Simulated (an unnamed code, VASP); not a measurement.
Tc in VASP and in the unnamed code

File INCAR:

```
PREC     = Accurate       # precision mode
ENCUT    = 520            # plane-wave cutoff, eV
EDIFF    = 1E-7           # SCF threshold, eV
ISMEAR   = -1             # smearing method
SIGMA    = 0.08           # smearing width, eV
LREAL    = False          # projectors in reciprocal space
LASPH    = True           # aspherical terms in the spheres
NELM     = 100            # most SCF steps
ALGO     = Normal         # electronic algorithm
ISIF     = 2              # what is computed and relaxed
LWAVE    = False          # write WAVECAR
LCHARG   = False          # write CHGCAR
NBANDS   = 20             # bands
```

KPOINTS

```
Automatic mesh
0
Gamma
  17 17 9
```

File POSCAR:

```
Tc
1.0
    2.7400001704      0.0000000000      0.0000000000
   -1.3700000852      2.3729097540      0.0000000000
    0.0000000000      0.0000000000      4.3100400000
Tc
2
Direct
    0.3333333333      0.6666666667      0.2500000000
    0.6666666667      0.3333333333      0.7500000000
```

Input for the unnamed code:

```yaml
crystal:
  lattice:
    - [2.7400001704, 0.0, 0.0]
    - [-1.3700000852, 2.372909754, 0.0]
    - [0.0, 0.0, 4.31004]
  atoms:
    - { symbol: Tc, position: [0.3333333333, 0.6666666667, 0.25] }
    - { symbol: Tc, position: [0.6666666667, 0.3333333333, 0.75] }
kpoints:
  mp_grid: { grid: [17, 17, 9] }
  band_path:
    path:
      - [0.0, 0.0, 0.0]
      - [0.5, 0.0, 0.0]
      - [0.3333333333, 0.3333333333, 0.0]
      - [0.0, 0.0, 0.0]
      - [0.0, 0.0, 0.5]
      - [0.5, 0.0, 0.5]
      - [0.3333333333, 0.3333333333, 0.5]
      - [0.0, 0.0, 0.5]
      - [0.5, 0.0, 0.5]
    npoints: 5
scf:
  occupations: { method: fermi_dirac, width: 0.08 }
hamiltonian:
  xc: lda
  pseudopotentials: { kind: all_electron, lapw: { basis_error: 0.001 } }
output:
  forces: true
  stress: true
  eigenvalues: true
```

Change from the starting cell: zz strain of -2 %.

Alike in both runs: task single point; functional LDA; k mesh 17 × 17 × 9; occupations fermi-dirac, width 0.08 eV; no spin polarisation.

```csv
,VASP,unnamed code
version,VASP 6.6.1,unnamed code
potentials or method,"VASP PAW LDA potentials, release 64 (Tc_pv), cutoff 520 eV","all-electron LAPW, scalar-relativistic"
```

```tsv
	VASP	unnamed code	unnamed code less VASP
pressure (GPa)	-5.3	-5.4	-0.06
traceless stress, the component that is largest in VASP (GPa)	3.70	3.74	+0.036
```

LDA's correlation is that of Perdew and Zunger in VASP and of Perdew and Wang (1992) in the unnamed code. The unnamed code ran all-electron here, and VASP with PAW potentials.

How long it took:

|  | VASP | unnamed code |
| --- | --- | --- |
| wall time | not given | 41 s |
| run on | 1 core | 1 thread |
| processor | Intel Xeon 8259CL | Intel Xeon Platinum 8375C (Ice Lake) |
| launch command | `mpirun -np 1 vasp_std > vasp.out` | `dft run input.yaml --threads 1 --pin off --max-ram 3072MiB --backend cpu --events-out ev --progress --plain --runs-dir out` |

Each run was timed once on a shared host, so it is rough. A run may also have computed things that aren't shown. The unnamed code was a development build.
